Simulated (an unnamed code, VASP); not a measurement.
Two plane-wave programs on NaH

Contents of POSCAR:

```
NaH
1.0
    0.0000000000      2.3375744757      2.3375744757
    2.3375744757      0.0000000000      2.3375744757
    2.3375744757      2.3375744757      0.0000000000
Na H
1 1
Direct
    0.0000000000      0.0000000000      0.0000000000
    0.5000000000      0.5000000000      0.5000000000
```

Contents of INCAR.step1:

```
PREC     = Accurate       # precision mode
ENCUT    = 520            # plane-wave cutoff, eV
EDIFF    = 1E-5           # SCF threshold, eV
ISMEAR   = 0              # smearing method
SIGMA    = 0.01           # smearing width, eV
LREAL    = F              # projectors in reciprocal space
LASPH    = T              # aspherical terms in the spheres
NELM     = 100            # most SCF steps
ALGO     = Normal         # electronic algorithm
ISIF     = 2              # what is computed and relaxed
LWAVE    = T              # write WAVECAR
LCHARG   = F              # write CHGCAR
GGA      = PE             # functional
NBANDS   = 11             # bands
```

Contents of INCAR.step2:

```
PREC     = Accurate       # precision mode
ENCUT    = 520            # plane-wave cutoff, eV
EDIFF    = 1E-6           # SCF threshold, eV
ISMEAR   = 0              # smearing method
SIGMA    = 0.01           # smearing width, eV
LREAL    = F              # projectors in reciprocal space
LASPH    = T              # aspherical terms in the spheres
NELM     = 100            # most SCF steps
ALGO     = Normal         # electronic algorithm
ISIF     = 2              # what is computed and relaxed
LWAVE    = F              # write WAVECAR
LCHARG   = F              # write CHGCAR
GGA      = PE             # functional
LHFCALC  = T              # exact exchange
HFSCREEN = 0.2079         # screening, 1/A
PRECFOCK = Normal       
ISTART   = 1            
NBANDS   = 11             # bands
```

File KPOINTS:

```
regular mesh
0
Gamma
  6 6 6
```

Input for the unnamed code:

```yaml
crystal:
  lattice:
    - [0.0, 2.3375744757, 2.3375744757]
    - [2.3375744757, 0.0, 2.3375744757]
    - [2.3375744757, 2.3375744757, 0.0]
  atoms:
    - { symbol: Na, position: [0.0, 0.0, 0.0] }
    - { symbol: H, position: [0.5, 0.5, 0.5] }
kpoints:
  mp_grid: { grid: [6, 6, 6] }
  band_path:
    path:
      - [0.0, 0.0, 0.0]
      - [0.5, 0.0, 0.5]
      - [0.625, 0.25, 0.625]
      - [0.375, 0.375, 0.75]
      - [0.5, 0.5, 0.5]
      - [0.5, 0.25, 0.75]
    npoints: 1
hamiltonian:
  xc: hse06
scf:
  occupations: { method: fixed }
  n_extra_bands: 4
output:
  forces: true
  stress: true
  eigenvalues: true
```

Change from the starting cell: hydrostatic strain -2.5%.

Alike in both runs: task single point; functional HSE06; k mesh 6 × 6 × 6; no spin polarisation.

|  | VASP | unnamed code |
| --- | --- | --- |
| version | VASP 6.6.1 | unnamed code |
| potentials or method | VASP PAW PBE potentials, release 64 (Na_pv, H) | plane waves, PAW |
| plane-wave cutoff (eV) | 520 | 420 |
| occupations | gaussian, width 0.01 eV | fixed |
| valence electrons in the cell | 8 | 10 |

The unnamed code gave:

| Property | Result |
| --- | --- |
| gap on the k mesh at the Fermi level (eV) | 5.06 |
| pressure (GPa) | 2.3 |

Question: Estimate VASP's values.

Answer: gap on the k mesh at the Fermi level (eV): 5.05; pressure (GPa): 2.3.

VASP's potentials hold 8 valence electrons a cell and the unnamed code's 10, so a difference there can come from the potentials and not from the codes. The unnamed code's warnings: stress exchange threshold loose, stress scf threshold loose.
